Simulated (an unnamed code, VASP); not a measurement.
Al2Ru in VASP and in the unnamed code

The input POSCAR:

```
Al2Ru
1.0
   -1.4688727871      1.4688727871      4.7682201977
    1.4688727871     -1.4688727871      4.7682201977
    1.4688727871      1.4688727871     -4.7682201977
Al Ru
2 1
Direct
    0.6590940354      0.6590940354      0.0000000000
    0.3409059646      0.3409059646      0.0000000000
    0.0000000000      0.0000000000      0.0000000000
```

Contents of INCAR.step1:

```
PREC = Accurate
ENCUT = 520
ISMEAR = 0
SIGMA = 0.15
LREAL = False
LASPH = True
NELM = 100
NBANDS = 17
GGA = PE
ALGO = Normal
EDIFF = 1E-4
LWAVE = True
LCHARG = False
```

File INCAR.step2:

```
PREC = Accurate
ENCUT = 520
EDIFF = 1E-7
ISMEAR = 0
SIGMA = 0.15
LREAL = False
LASPH = True
NELM = 100
ALGO = Normal
ISIF = 2
LWAVE = False
LCHARG = True
METAGGA = R2SCAN
LMIXTAU = True
LELF = True
LVHAR = True
NBANDS = 17
ISTART = 1
```

KPOINTS

```
regular mesh
0
Gamma
  24 24 24
```

Input for the unnamed code:

```yaml
crystal:
  lattice:
    - [-1.4688727871, 1.4688727871, 4.7682201977]
    - [1.4688727871, -1.4688727871, 4.7682201977]
    - [1.4688727871, 1.4688727871, -4.7682201977]
  atoms:
    - { symbol: Al, position: [0.6590940354, 0.6590940354, 0.0] }
    - { symbol: Al, position: [0.3409059646, 0.3409059646, 0.0] }
    - { symbol: Ru, position: [0.0, 0.0, 0.0] }
basis:
  ecutwfc: 500
kpoints:
  mp_grid: { grid: [24, 24, 24] }
hamiltonian:
  xc: r2scan
scf:
  occupations: { method: gaussian, width: 0.15 }
output:
  forces: true
  stress: true
  eigenvalues: true
```

Alike in both runs: task single point; functional r2SCAN; k mesh 24 × 24 × 24; occupations gaussian, width 0.15 eV; no spin polarisation.

```csv
,VASP,unnamed code
version,VASP 6.6.1,unnamed code
potentials or method,"VASP PAW PBE potentials, release 64 (Al, Ru_pv)","scalar-relativistic, plane waves, PAW"
plane-wave cutoff (eV),520,500
valence electrons in the cell,20,22
```

VASP gave:

- gap on the k mesh at the Fermi level (eV): none
- pressure (GPa): 2.4
- traceless stress, the component that is largest in VASP (GPa): -21.01
- rms of the force components (eV/Å): 0.603

What did the unnamed code give for the same quantities?

gap on the k mesh at the Fermi level (eV): none; pressure (GPa): 2.4; traceless stress, the component that is largest in VASP (GPa): -20.89; rms of the force components (eV/Å): 0.613.

VASP's potentials were made for PBE, not for r2SCAN. Atom by atom the forces differ by 0.010 eV/Å (rms over components). A gap of «none» marks a metal or a gap that the smearing closes. VASP's potentials hold 20 valence electrons a cell and the unnamed code's 22, so a difference there can come from the potentials and not from the codes.

Run times:

|  | VASP | unnamed code |
| --- | --- | --- |
| wall time | not given | 34 s |
| run on | 1 core | 1 thread |
| processor | virtual AMD Turin | Intel Xeon 6975P-C (Granite Rapids) |
| launch command | `mpirun -np 1 vasp_std > vasp.out` | `dft run input.yaml --threads 1 --pin off --max-ram 2560MiB --backend cpu --events-out ev --progress --plain --runs-dir out` |

Each run was timed once on a shared host, so it is rough. A run may also have computed things that aren't shown. The unnamed code was a development build. These times show the scale of the cost.
